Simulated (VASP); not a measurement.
**Hf2CO2: single point with PBE+D3(BJ)**

The system is Hf2CO2, a slab with vacuum.

```
O Hf C
1.0
     3.26031    0.00000    0.00000
    -1.63016    2.82351    0.00000
     0.00000    0.00000   22.78000
O Hf C
2 2 1
Direct
  0.00000 0.00000 0.46804
  0.33333 0.66667 0.67098
  0.33333 0.66667 0.50900
  0.00000 0.00000 0.62974
  0.66667 0.33333 0.56936
```

```yaml
Program: VASP 6.6.1
Task: single point
Functional: PBE
Dispersion: D3(BJ)
Potentials_or_basis: VASP PAW PBE potentials, release 64 (O, Hf_pv, C)
Cutoff: 520 eV
k_mesh: 12 × 12 × 1
Occupations: gaussian, width 0.04 eV
Spin: no spin polarisation
```

| Property | Result |
| --- | --- |
| Largest force | 0.182 eV/Å |
| Band gap on the k mesh | 1.01 eV (least direct gap 2.14 eV) |
| Dispersion energy per atom | -0.186 eV |

Forces in eV/Å, atoms in the order of the input:
```
O    0.000  0.000  0.091
O    0.000  0.000 -0.182
Hf   0.000  0.000 -0.034
Hf   0.000  0.000  0.113
C    0.000  0.000  0.012
```

Levels at points of the mesh, in eV from the valence-band top:
```
           k point  band 14  band 15  band 16  band 17  band 18  band 19  band 20  band 21  band 22  band 23
(0.00, 0.00, 0.00)    -4.62    -4.24    -1.42     0.00     0.00     2.30     2.30     2.63     3.97     3.97
(0.50, 0.00, 0.00)    -3.74    -3.70    -3.04    -1.49    -1.13     1.01     3.58     4.78     4.89     5.26
```

Wall time 2.7 min on 1 thread of Intel Xeon 8481C (shared host), peak memory 0.38 GiB.

Caveat: spin-orbit coupling is left out, which moves the levels of the heavy elements.
